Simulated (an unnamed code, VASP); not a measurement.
## Two plane-wave programs on BiTe4

```
Bi Te
1.0
    -3.61101    3.61101    3.61101
     3.61101   -3.61101    3.61101
     3.61101    3.61101   -3.61101
Bi Te
1 4
Cartesian
  0.0000 0.0000 0.0000
  1.8055 1.8055 1.8055
  -1.8055 1.8055 1.8055
  1.8055 1.8055 -1.8055
  1.8055 -1.8055 1.8055
```

Change from the starting cell: species swapped into the Hg4Pt type (Im-3m, No. 229).

Alike in both runs: functional PBE; k mesh 8 × 8 × 8; occupations gaussian, width 0.1 eV; no spin polarisation.

The unnamed code relaxed the structure, and its values are those at the end. VASP's run is a single point on that final structure, the one shown.

|  | VASP | unnamed code |
| --- | --- | --- |
| version | VASP 6.6.1 | unnamed code |
| potentials or method | VASP PAW PBE potentials, release 64 (Bi_d, Te) | scalar-relativistic, plane waves, PAW |
| plane-wave cutoff (eV) | 520 | 420 |
| valence electrons in the cell | 39 | 79 |

```csv
,VASP,unnamed code,unnamed code less VASP
gap on the k mesh at the Fermi level (eV),none,none,-
pressure (GPa),0.0,0.0,+0.04
```

A gap of «none» marks a metal or a gap that the smearing closes. VASP's potentials hold 39 valence electrons a cell and the unnamed code's 79, so a difference there can come from the potentials and not from the codes.

Neither program's run includes spin-orbit coupling.

Cost of the runs:

|  | unnamed code | VASP |
| --- | --- | --- |
| wall time | 92 s | not given |
| run on | 1 thread | 1 core |
| processor | Intel Xeon at 2.5 GHz (Skylake/Cascade Lake) | Intel Xeon 8259CL |
| launch command | `dft run input.yaml --threads 1 --pin off --max-ram 2560MiB --backend cpu --events-out ev --progress --plain --runs-dir out` | `mpirun -np 1 vasp_std > vasp.out` |

Each run was timed once on a shared host, so it is rough. The unnamed code's time covers its whole relaxation, of 3 steps. The unnamed code was a development build. These times show the scale of the cost.
